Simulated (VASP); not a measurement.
Here is a VASP 6.6.1 calculation.

The input POSCAR:

```
Li
1.0
    0.0000000000      2.9572404615      2.9572404615
    2.9572404615      0.0000000000      2.9572404615
    2.9572404615      2.9572404615      0.0000000000
Li
2
Direct
    1.0000000000      1.0000000000      1.0000000000
    0.2500000000      0.2500000000      0.2500000000
```

INCAR.step1

```
PREC = Accurate
ENCUT = 830
ISMEAR = -1
SIGMA = 0.1
LREAL = False
LASPH = True
NELM = 120
NBANDS = 10
GGA = PE
ALGO = Normal
EDIFF = 1E-5
LWAVE = True
LCHARG = False
GGA_COMPAT = False
```

The input INCAR.step2:

```
PREC = Accurate
ENCUT = 830
EDIFF = 1E-6
ISMEAR = -1
SIGMA = 0.1
LREAL = False
LASPH = True
NELM = 120
ALGO = Normal
ISIF = 2
LWAVE = False
LCHARG = False
METAGGA = R2SCAN
LMIXTAU = True
NBANDS = 10
ISTART = 1
GGA_COMPAT = False
```

File KPOINTS:

```
Automatic mesh
0
Gamma
  6 6 6
```

Potentials or basis: VASP PAW PBE potentials, release 64 (Li_sv).

The run is started by

```bash
$ cat potpaw_PBE.64/Li_sv/POTCAR > POTCAR
$ cp INCAR.step1 INCAR
$ mpirun -np 1 vasp_std > vasp.out
$ cp INCAR.step2 INCAR
$ mpirun -np 1 vasp_std > vasp.out
```

**Question.** What does it give for the pressure?

**Answer.** -0.2 GPa.

**Question.** Estimate the band gap on the k mesh.

**Answer.** Zero (bands 3 and 4 overlap by 0.70 eV).

Caveat: the PAW data sets were made with another functional, which shifts forces and pressure a little.

Cost: the r2SCAN single point behind this (2 atoms in its input) needed 2 min of wall time on one MPI rank of Intel Xeon (Emerald Rapids). The host was shared with other jobs.
